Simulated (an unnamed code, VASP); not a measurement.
Zr3B in VASP and in the unnamed code

```
Zr B
1.0
     4.15294    0.00000    0.00000
     0.00000    4.15294    0.00000
     0.00000    0.00000    4.15294
Zr B
3 1
Direct
  0.00000 0.50000 0.50000
  0.50000 0.00000 0.50000
  0.50000 0.50000 0.00000
  0.00000 0.00000 0.00000
```

Alike in both runs: functional PBE; k mesh 12 × 12 × 12; occupations gaussian, width 0.1 eV; no spin polarisation.

The unnamed code relaxed the structure, and its values are those at the end. VASP's run is a single point on that final structure, the one shown.

```csv
,VASP,unnamed code
version,VASP 6.6.1,unnamed code
potentials or method,"VASP PAW PBE potentials, release 64 (Zr_sv, B)","scalar-relativistic, plane waves, PAW"
plane-wave cutoff (eV),520,420
valence electrons in the cell,39,39
```

The unnamed code gave:

- gap on the k mesh at the Fermi level (eV): none
- pressure (GPa): 0.0

Question: Estimate VASP's values.

Answer: gap on the k mesh at the Fermi level (eV): none; pressure (GPa): 0.1.

A gap of «none» marks a metal or a gap that the smearing closes. The functional is the same, so the differences come from potentials, cutoffs and numerics.

Time and hardware:

|  | VASP | unnamed code |
| --- | --- | --- |
| wall time | not given | 63 s |
| run on | 1 core | 1 thread |
| processor | virtual AMD Turin | not recorded |
| launch command | `mpirun -np 1 vasp_std > vasp.out` | `dft run input.yaml --threads 1 --pin off --max-ram 2560MiB --backend cpu --events-out ev --progress --plain --runs-dir out` |

Each run was timed once on a shared host, so it is rough. The unnamed code's time covers its whole relaxation, of 4 steps. The unnamed code was a development build. These times show the scale of the cost.
